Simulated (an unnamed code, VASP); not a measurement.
One calculation of Ir, two programs

Contents of INCAR:

```
SYSTEM = Ir
ALGO = Normal
EDIFF = 1E-6
ENCUT = 560
GGA = PS
GGA_COMPAT = .FALSE.
ISIF = 2
ISMEAR = 0
LASPH = .TRUE.
LCHARG = .FALSE.
LREAL = .FALSE.
LWAVE = .FALSE.
NBANDS = 14
NELM = 120
PREC = Accurate
SIGMA = 0.15
```

The input KPOINTS:

```
k-points
0
G
  22 22 22
  0 0 0
```

File POSCAR:

```
Ir
1.0
    0.0000000000      1.8717075000      1.9197000000
    1.8717075000      0.0000000000      1.9197000000
    1.8717075000      1.8717075000      0.0000000000
Ir
1
Direct
    0.0000000000      0.0000000000      0.0000000000
```

Input for the unnamed code:

```yaml
crystal:
  lattice:
    - [0.0, 1.8717075, 1.9197]
    - [1.8717075, 0.0, 1.9197]
    - [1.8717075, 1.8717075, 0.0]
  atoms:
    - { symbol: Ir, position: [0.0, 0.0, 0.0] }
basis:
  ecutwfc: 420
kpoints:
  mp_grid: { grid: [22, 22, 22] }
hamiltonian:
  xc: pbesol
scf:
  occupations: { method: gaussian, width: 0.15 }
output:
  forces: true
  stress: true
  eigenvalues: true
```

Change from the starting cell: strain -0.025 along x and y, +0.000 along z, atoms carried along.

Alike in both runs: task single point; functional PBEsol; k mesh 22 × 22 × 22; occupations gaussian, width 0.15 eV; no spin polarisation.

|  | VASP | unnamed code |
| --- | --- | --- |
| version | VASP 6.6.1 | unnamed code |
| potentials or method | VASP PAW PBE potentials, release 64 (Ir_sv_GW) | scalar-relativistic, plane waves, PAW |
| plane-wave cutoff (eV) | 560 | 420 |
| valence electrons in the cell | 17 | 17 |

|  | VASP | unnamed code | unnamed code less VASP |
| --- | --- | --- | --- |
| gap on the k mesh at the Fermi level (eV) | none | none | - |
| pressure (GPa) | 17.1 | 19.1 | +2.01 |
| traceless stress, the component that is largest in VASP (GPa) | -7.42 | -7.45 | -0.023 |

VASP's potentials were made for PBE, not for PBEsol. A gap of «none» marks a metal or a gap that the smearing closes.

Neither program's run includes spin-orbit coupling.

How long it took:

- unnamed code: 9.4 s of wall time on 1 thread of an Intel Xeon Platinum 8259CL (Skylake/Cascade Lake), started by `dft run input.yaml --threads 1 --pin off --max-ram 2560MiB --backend cpu --events-out ev --progress --plain --runs-dir out`.

Each time is that of a single run on a host shared with other jobs, which can slow it. A time includes anything else that the run computed. The unnamed code was a development build.
